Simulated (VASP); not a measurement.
# ZrB2 (P6/mmm) in VASP: further runs

ZrB2 is run at these levels: PBE; tasks: single point, relaxation of shape and atoms at fixed volume.

All numbers are computed with VASP 6.6.1; they aren't measurements. Logs are shortened: lines on timing, memory, paths and dates and some standing lists are left out, and cuts for length are marked.

**1. The cell of the first run**

It takes space group P6/mmm (No. 191, hexagonal). The conventional cell has a = 3.171 Å, b = 3.171 Å, c = 3.542 Å, α = 90.00°, β = 90.00°, γ = 120.00°. Within 3.4 Å of Zr (site symmetry 6/mmm) lie 12 B at 2.55 Å and 6 Zr at 3.17 Å. B (site symmetry -6m2) has 3 B at 1.83 Å within 2.4 Å.

**2. Single point, PBE, non-collinear spin, zero start, spin-orbit coupling**

INCAR reads:

```
PREC = Accurate ; ENCUT = 520
EDIFF = 1E-6 ; ISMEAR = 0
SIGMA = 0.05 ; LREAL = False
LASPH = True ; NELM = 150
ALGO = Normal ; ISIF = 2
LWAVE = False ; LCHARG = False
MAGMOM = 0 0 0 0 0 0 0 0 0 ; LORBIT = 11
LSORBIT = True ; GGA_COMPAT = False
LORBMOM = True ; LMAXMIX = 4
GGA = PE ; NBANDS = 31
```

KPOINTS reads:

```
Automatic mesh
0
Gamma
  12 12 10
```

POSCAR reads:

```
ZrB2
1.0
    3.1712186820      0.0000000000      0.0000000000
   -1.5856093410      2.7463559396      0.0000000000
    0.0000000000      0.0000000000      3.5419291061
Zr B
1 2
Direct
    0.0000000000      0.0000000000      0.0000000000
    0.3333333333      0.6666666667      0.5000000000
    0.6666666667      0.3333333333      0.5000000000
```

Potentials or basis: VASP PAW PBE potentials, release 64 (Zr_sv, B).

The run is started by

```
$ cat potpaw_PBE.64/Zr_sv/POTCAR potpaw_PBE.64/B/POTCAR > POTCAR
$ mpirun -np 1 vasp_ncl > vasp.out
```

OUTCAR:

```text
PREC = Accurate
   ENCUT = 520
   EDIFF = 1E-6
   ISMEAR = 0
   LREAL = False
   LASPH = True
   NELM = 150
   ISIF = 2
   LORBIT = 11
   LSORBIT = True
   GGA = PE

 ion  position               nearest neighbor table
   1  0.000  0.000  0.000-   2 2.55   3 2.55   2 2.55   3 2.55   3 2.55   3 2.55   2 2.55   2 2.55
                             3 2.55   3 2.55   2 2.55   2 2.55
   2  0.333  0.667  0.500-   3 1.83   3 1.83   3 1.83   1 2.55   1 2.55   1 2.55   1 2.55   1 2.55
                             1 2.55
   3  0.667  0.333  0.500-   2 1.83   2 1.83   2 1.83   1 2.55   1 2.55   1 2.55   1 2.55   1 2.55
                             1 2.55

  LATTYP: Found a hexagonal cell.
 ALAT       =     3.1712186820
 C/A-ratio  =     1.1168984108

  Lattice vectors:

 A1 = (   3.1712186820,   0.0000000000,   0.0000000000)
 A2 = (  -1.5856093410,   2.7463559396,   0.0000000000)
 A3 = (   0.0000000000,   0.0000000000,   3.5419291061)

Analysis of symmetry for initial positions (statically):
=====================================================================
 Subroutine PRICEL returns:
 Original cell was already a primitive cell.

 Routine SETGRP: Setting up the symmetry group for a
 hexagonal supercell.

 Subroutine GETGRP returns: Found 24 space group operations
 (whereof 24 operations were pure point group operations)
 out of a pool of 24 trial point group operations.

The static configuration has the point symmetry D_6h.

Analysis of symmetry for dynamics (positions and initial velocities):
=====================================================================
 Subroutine PRICEL returns:
 Original cell was already a primitive cell.

 Routine SETGRP: Setting up the symmetry group for a
 hexagonal supercell.

 Subroutine GETGRP returns: Found 24 space group operations
 (whereof 24 operations were pure point group operations)
 out of a pool of 24 trial point group operations.

The dynamic configuration has the point symmetry D_6h.

Analysis of structural, dynamic, and magnetic symmetry:
=====================================================================
 Subroutine PRICEL returns:
 Original cell was already a primitive cell.

 Routine SETGRP: Setting up the symmetry group for a
 hexagonal supercell.

 Subroutine GETGRP returns: Found 24 space group operations
 (whereof 24 operations were pure point group operations)
 out of a pool of 24 trial point group operations.

The overall configuration has the point symmetry D_6h.

 Subroutine INISYM returns: Found 24 space group operations
 (whereof 24 operations are pure point group operations),
 and found     1 'primitive' translations

----------------------------------------------------------------------------------------

                                     Primitive cell

  volume of cell :      30.8477

  direct lattice vectors                    reciprocal lattice vectors
     3.171218682  0.000000000  0.000000000     0.315336185  0.182059431  0.000000000
    -1.585609341  2.746355940  0.000000000     0.000000000  0.364118862  0.000000000
     0.000000000  0.000000000  3.541929106     0.000000000  0.000000000  0.282332020

  length of vectors
     3.171218682  3.171218682  3.541929106     0.364118862  0.364118862  0.282332020

  position of ions in fractional coordinates (direct lattice)
     0.000000000  0.000000000  0.000000000
     0.333333333  0.666666667  0.500000000
     0.666666667  0.333333333  0.500000000

  ion indices of the primitive-cell ions
   primitive index   ion index
                 1           1
                 2           2
                 3           3

----------------------------------------------------------------------------------------

 KPOINTS: Automatic mesh

Automatic generation of k-mesh.
 Grid dimensions read from file:
 generate k-points for:   12   12   10

 Generating k-lattice:

  Cartesian coordinates                     Fractional coordinates (reciprocal lattice)
     0.026278015  0.015171619  0.000000000     0.083333333  0.000000000  0.000000000
     0.000000000  0.030343239  0.000000000     0.000000000  0.083333333  0.000000000
     0.000000000  0.000000000  0.028233202     0.000000000  0.000000000  0.100000000

  Length of vectors
     0.030343239  0.030343239  0.028233202

  Shift w.r.t. Gamma in fractional coordinates (k-lattice)
     0.000000000  0.000000000  0.000000000

 Subroutine IBZKPT returns following result:
 ===========================================

 Found    114 irreducible k-points:

 Following reciprocal coordinates:
            Coordinates               Weight
  0.000000  0.000000  0.000000      1.000000
  0.083333 -0.000000  0.000000      6.000000
  0.166667  0.000000  0.000000      6.000000
[... 50 lines left out ...]
   PSTRESS=    0.0 pullay stress
   NELECT =      18.0000    total number of electrons
   NUPDOWN=      -1.0000    fix difference up-down
   EMIN   =  10.00;   EMAX   =-10.00  energy-range for DOS
   EFERMI =   0.00;   METHOD = LEGACY
   ISMEAR =     0;   SIGMA  =   0.05  broadening in eV -4-tet -1-fermi 0-gaus
   EFERMI_NEDOS =   21; number of points for ismear=-14 and -15
   IALGO  =     38    algorithm
   IMIX   =      4    mixing-type and parameters
     AMIX     =   0.40;   BMIX     =  1.00
     AMIX_MAG =   1.60;   BMIX_MAG =  1.00
  volume/ion in A,a.u.               =      10.28        69.39
  Fermi-wavevector in a.u.,A,eV,Ry     =   1.368017  2.585177 25.462888  1.871469
  Thomas-Fermi vector in A             =   2.494018
   LORBIT       =     11    0 simple, 1 ext, 2 COOP (PROOUT), +10 PAW based schemes
   GGA     = PE    functional components
   LHFCALC =     F    Hartree Fock is set to
   AEXX    =    0.0000 exact exchange contribution
   IVDW    =     0    specifies the selected vdW correction
   LEPSILON=     F    determine dielectric tensor
   LRPA    =     F    only Hartree local field effects (RPA)
 Gauss-broadening in eV      SIGMA  =   0.05
  energy-cutoff  :      520.00
  volume of cell :       30.85
 maximum number of plane-waves:      1704
 NGX is ok and might be reduce to    24
   NGX = 11   NGY = 11   NGZ = 13

 number of electron      18.0000000 magnetization       0.0000000      0.0000000      0.0000000

 number of electron      18.0000000 magnetization      -0.0000000     -0.0000000     -0.0000000

 number of electron      18.0000000 magnetization       0.0000000      0.0000000     -0.0000000

 number of electron      18.0000000 magnetization      -0.0000000     -0.0000000      0.0000000

 Free energy of the ion-electron system (eV)
  ---------------------------------------------------
  ext. energy  EPLUGINS =         0.00000000
  ---------------------------------------------------
  free energy    TOTEN  =       -25.04958488 eV

  energy without entropy =      -25.04908273  energy(sigma->0) =      -25.04933381

 E-fermi :  10.5896     XC(G=0): -12.4277

 val. band max:       10.5737679804   @ k =   0.0833   0.0833   0.3000
 cond. band min:      10.6440686674   @ k =   0.0833   0.0833   0.3000
 fundamental gap:      0.0703006871
 Fermi energy:        10.5895646950

 k-point     1 :       0.0000    0.0000    0.0000
  band No.  band energies     occupation
      1     -38.1580      1.00000
      2     -38.1580      1.00000
      3     -17.1799      1.00000
      4     -17.1799      1.00000
      5     -15.5630      1.00000
      6     -15.5630      1.00000
[... 781 lines left out ...]
     29      18.2006      0.00000
     30      18.2006      0.00000

 [... further k-points ...]

 [bands above 30 left out]

------------------------ aborting loop because EDIFF is reached ----------------------------------------

  FORCE on cell =-STRESS in cart. coord.  units (eV):
  Direction    XX          YY          ZZ          XY          YZ          ZX
  --------------------------------------------------------------------------------------
  -------------------------------------------------------------------------------------
  Total        0.0101638      0.0101638      0.0550908      0.0000000     -0.0000000      0.0000000
  in kB        0.5278893      0.5278893      2.8613239      0.0000000     -0.0000000      0.0000000
  external PRESSURE =       1.3057008 kB  Pullay stress =       0.0000000 kB

 VOLUME and BASIS-vectors are now :
 -----------------------------------------------------------------------------
  energy-cutoff  :      520.00
  volume of cell :       30.85
      direct lattice vectors                 reciprocal lattice vectors
     3.171218682  0.000000000  0.000000000     0.315336185  0.182059431  0.000000000
    -1.585609341  2.746355940  0.000000000     0.000000000  0.364118862  0.000000000
     0.000000000  0.000000000  3.541929106     0.000000000  0.000000000  0.282332020

 POSITION                                       TOTAL-FORCE (eV/Angst)
 -----------------------------------------------------------------------------------
      0.00000      0.00000      0.00000        -0.000000      0.000000      0.000000
     -0.00000      1.83090      1.77096         0.000000      0.000000      0.000000
      1.58561      0.91545      1.77096        -0.000000      0.000000     -0.000000
 -----------------------------------------------------------------------------------
    total drift:                               -0.000000      0.000000     -0.000000

  FREE ENERGIE OF THE ION-ELECTRON SYSTEM (eV)
  ---------------------------------------------------
  free  energy   TOTEN  =       -25.0495848799 eV

  energy  without entropy=      -25.0490827334  energy(sigma->0) =      -25.04933381

 orbital moment (x)

 # of ion     p       d       tot
 ----------------------------------------
  1        -0.000   0.000   0.000
  2         0.000   0.000   0.000
  3         0.000   0.000   0.000
 ----------------------------------------
           -0.000   0.000   0.000

 orbital moment (y)

 # of ion     p       d       tot
 ----------------------------------------
  1         0.000  -0.000  -0.000
  2         0.000   0.000   0.000
  3        -0.000   0.000  -0.000
 ----------------------------------------
            0.000  -0.000   0.000

 orbital moment (z)

 # of ion     p       d       tot
 ----------------------------------------
  1         0.000   0.000   0.000
  2        -0.000   0.000  -0.000
  3        -0.000   0.000  -0.000
 ----------------------------------------
           -0.000   0.000  -0.000

 Spin-Orbit-Coupling matrix elements

 Ion:    1  E_soc:     -0.1395310
 l=   1
     0.0000000    -0.0225104    -0.0226178
    -0.0225104     0.0000000    -0.0225104
    -0.0226178    -0.0225104     0.0000000
 l=   2
     0.0000000    -0.0001394     0.0000000    -0.0001394    -0.0006938
    -0.0001394     0.0000000    -0.0003781    -0.0001193    -0.0001394
     0.0000000    -0.0003781     0.0000000    -0.0003781     0.0000000
    -0.0001394    -0.0001193    -0.0003781     0.0000000    -0.0001394
    -0.0006938    -0.0001394     0.0000000    -0.0001394     0.0000000
 l=   3
     0.0000000     0.0000000     0.0000000     0.0000000     0.0000000     0.0000000     0.0000000
     0.0000000     0.0000000     0.0000000     0.0000000     0.0000000     0.0000000     0.0000000
     0.0000000     0.0000000     0.0000000     0.0000000     0.0000000     0.0000000     0.0000000
     0.0000000     0.0000000     0.0000000     0.0000000     0.0000000     0.0000000     0.0000000
[... 29 lines left out ...]
 l=   2
     0.0000000     0.0000000     0.0000000     0.0000000     0.0000000
     0.0000000     0.0000000     0.0000000     0.0000000     0.0000000
     0.0000000     0.0000000     0.0000000     0.0000000     0.0000000
     0.0000000     0.0000000     0.0000000     0.0000000     0.0000000
     0.0000000     0.0000000     0.0000000     0.0000000     0.0000000
 l=   3
     0.0000000     0.0000000     0.0000000     0.0000000     0.0000000     0.0000000     0.0000000
     0.0000000     0.0000000     0.0000000     0.0000000     0.0000000     0.0000000     0.0000000
     0.0000000     0.0000000     0.0000000     0.0000000     0.0000000     0.0000000     0.0000000
     0.0000000     0.0000000     0.0000000     0.0000000     0.0000000     0.0000000     0.0000000
     0.0000000     0.0000000     0.0000000     0.0000000     0.0000000     0.0000000     0.0000000
     0.0000000     0.0000000     0.0000000     0.0000000     0.0000000     0.0000000     0.0000000
     0.0000000     0.0000000     0.0000000     0.0000000     0.0000000     0.0000000     0.0000000

 total charge

# of ion       s       p       d       tot
------------------------------------------
    1        2.167   6.030   1.766   9.963
    2        0.664   1.238   0.000   1.902
    3        0.664   1.238   0.000   1.902
--------------------------------------------------
tot          3.496   8.506   1.766  13.767

 magnetization (x)

# of ion       s       p       d       tot
------------------------------------------
    1        0.000   0.000   0.000   0.000
    2        0.000  -0.000   0.000  -0.000
    3        0.000  -0.000   0.000  -0.000
--------------------------------------------------
tot          0.000  -0.000   0.000  -0.000

 magnetization (y)

# of ion       s       p       d       tot
------------------------------------------
    1        0.000   0.000   0.000   0.000
    2        0.000  -0.000   0.000  -0.000
    3        0.000  -0.000   0.000  -0.000
--------------------------------------------------
tot          0.000  -0.000   0.000  -0.000

 magnetization (z)

# of ion       s       p       d       tot
------------------------------------------
    1        0.000   0.000   0.000   0.000
    2        0.000   0.000   0.000   0.000
    3        0.000   0.000   0.000   0.000
--------------------------------------------------
tot          0.000   0.000   0.000   0.000
```

Run time: 2.8 min. Hardware: 1 thread of Intel Xeon Platinum 8488C (Sapphire Rapids), shared host; peak memory 0.32 GiB.

What came out:

```
Free energy                                           : -25.0496 eV
Pressure                                              : 0.1 GPa
Net moment                                            : 0.00 μB per cell
Valence electrons inside the program's atomic spheres : Zr 9.96; B 1.90
```

Moments on the atoms (μB; x, y, z):
```
Zr  0.00 0.00 0.00
B   0.00 0.00 0.00
B   0.00 0.00 0.00
```

**3. Single point, PBE, non-collinear spin, zero start, spin-orbit coupling**

INCAR reads:

```
SYSTEM = ZrB2
ALGO = Normal
EDIFF = 1E-6
ENCUT = 520
GGA = PE
GGA_COMPAT = .FALSE.
ISIF = 2
ISMEAR = 0
LASPH = .TRUE.
LCHARG = .TRUE.
LMAXMIX = 4
LORBIT = 11
LORBMOM = .TRUE.
LREAL = .FALSE.
LSORBIT = .TRUE.
LVHAR = .TRUE.
LWAVE = .FALSE.
MAGMOM = 0 0 0 0 0 0 0 0 0
NBANDS = 31
NELM = 150
PREC = Accurate
SIGMA = 0.05
```

KPOINTS reads:

```
k-points
0
G
  12 12 10
  0 0 0
```

POSCAR is that of step 2.

Potentials or basis: VASP PAW PBE potentials, release 64 (Zr_sv, B).

The run is started by

```
$ cat potpaw_PBE.64/Zr_sv/POTCAR potpaw_PBE.64/B/POTCAR > POTCAR
$ mpirun -np 1 vasp_ncl > vasp.out
```

It took 2.1 min on 1 thread of Intel Xeon Platinum 8488C (Sapphire Rapids), shared host; peak memory 0.31 GiB.

The run converged. Its results:

```
Free energy                                           : -25.0496 eV
Pressure                                              : 0.1 GPa
Net moment                                            : 0.00 μB per cell
Valence electrons inside the program's atomic spheres : Zr 9.96; B 1.90
```

Stress tensor (GPa, compression positive):
```
0.05 0.00 0.00
0.00 0.05 0.00
0.00 0.00 0.29
```

Moments on the atoms (μB; x, y, z):
```
Zr  0.00 0.00 0.00
B   0.00 0.00 0.00
B   0.00 0.00 0.00
```

**4. Relaxation of shape and atoms at fixed volume, PBE, non-collinear spin, zero start, spin-orbit coupling (10.69 Å³/atom)**

This run uses another cell than the first one, of 10.69 Å³/atom.

INCAR reads:

```
SYSTEM = ZrB2
  ALGO = Normal
  EDIFF = 1E-6
  EDIFFG = -0.01
  ENCUT = 600
  GGA = PE
  GGA_COMPAT = .FALSE.
  IBRION = 2
  ISIF = 4
  ISMEAR = 0
  LASPH = .TRUE.
  LCHARG = .FALSE.
  LMAXMIX = 4
  LORBIT = 11
  LORBMOM = .TRUE.
  LREAL = .FALSE.
  LSORBIT = .TRUE.
  LWAVE = .FALSE.
  MAGMOM = 0 0 0 0 0 0 0 0 0
  NELM = 150
  NSW = 60
  PREC = Accurate
  SIGMA = 0.05
```

KPOINTS is that of step 3.

POSCAR reads:

```
ZrB2
1.0
    3.2109422245      0.0000000000      0.0000000000
   -1.6054711123      2.7807575365      0.0000000000
    0.0000000000      0.0000000000      3.5930280170
Zr B
1 2
Direct
    0.0000000000      0.0000000000      0.0000000000
    0.3333333333      0.6666666667      0.5000000000
    0.6666666667      0.3333333333      0.5000000000
```

The run is started by

```
$ cat potpaw_PBE.64/Zr_sv/POTCAR potpaw_PBE.64/B/POTCAR > POTCAR
$ mpirun -np 1 vasp_ncl > vasp.out
```

Run time: 6 min. Hardware: 1 thread of Oxide Virtual Turin-like, shared host; peak memory 0.33 GiB.

Results (log left out):

* Free energy: -25.0188 eV
* Energy gained by relaxing: 0.0 meV/atom
* Ionic steps: 2
* Pressure after relaxing: -8.5 GPa
* Net moment: 0.00 μB per cell
* Valence electrons inside the program's atomic spheres: Zr 9.90; B 1.86

Final structure:
```
Zr B
1.0
     3.20913    0.00000    0.00000
    -1.60456    2.77919    0.00000
     0.00000    0.00000    3.59709
Zr B
1 2
Direct
  0.00000 0.00000 0.00000
  0.33333 0.66667 0.50000
  0.66667 0.33333 0.50000
```

Moments on the atoms (μB; x, y, z):
```
Zr  0.00 0.00 0.00
B   0.00 0.00 0.00
B   0.00 0.00 0.00
```
